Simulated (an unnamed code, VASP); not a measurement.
# Two plane-wave programs on TaVN2

```
CELL_PARAMETERS angstrom
3.09000 0.00000 0.00000
0.00000 3.09000 0.00000
0.00000 0.00000 4.35260
ATOMIC_POSITIONS crystal
Ta 0.00000 0.00000 0.00000
V 0.50000 0.50000 0.50000
N 0.50000 0.50000 0.00000
N 0.00000 0.00000 0.50000
```

Alike in both runs: task single point; functional LDA; k mesh 9 × 9 × 6; occupations fermi-dirac, width 0.05 eV; collinear spin.

|  | VASP | unnamed code |
| --- | --- | --- |
| version | VASP 6.6.1 | unnamed code |
| potentials or method | VASP PAW LDA potentials, release 64 (Ta_pv, V_sv, N) | unnamed-code PAW |
| plane-wave cutoff (eV) | 520 | 420 |
| valence electrons in the cell | 34 | 36 |

|  | VASP | unnamed code | unnamed code less VASP |
| --- | --- | --- | --- |
| gap on the k mesh at the Fermi level (eV) | none | none | - |
| net moment per atom (μB) | 0.01 | 0.17 | +0.161 |
| size of the moment on the site where the two differ most (μB) | 0.04 | 0.57 | +0.531 |

The net moments are unlike, so the other rows may belong to different states. LDA's correlation is that of Perdew and Zunger in VASP and of Perdew and Wang (1992) in the unnamed code. Site moments also hang on the region over which each program counts them. A gap of «none» marks a metal or a gap that the smearing closes. VASP's potentials hold 34 valence electrons a cell and the unnamed code's 36, so a difference there can come from the potentials and not from the codes.

Neither program's run includes spin-orbit coupling.

Run times:

- unnamed code: 7.3 s of wall time on 2 threads of an Intel Xeon Platinum 8375C (Ice Lake), started by `dft run input.yaml --threads 2 --pin off --max-ram 5632MiB --backend cpu --events-out ev --progress --plain --runs-dir out`.

Each time is that of a single run on a host shared with other jobs, which can slow it. A time includes anything else that the run computed. The unnamed code was a development build.
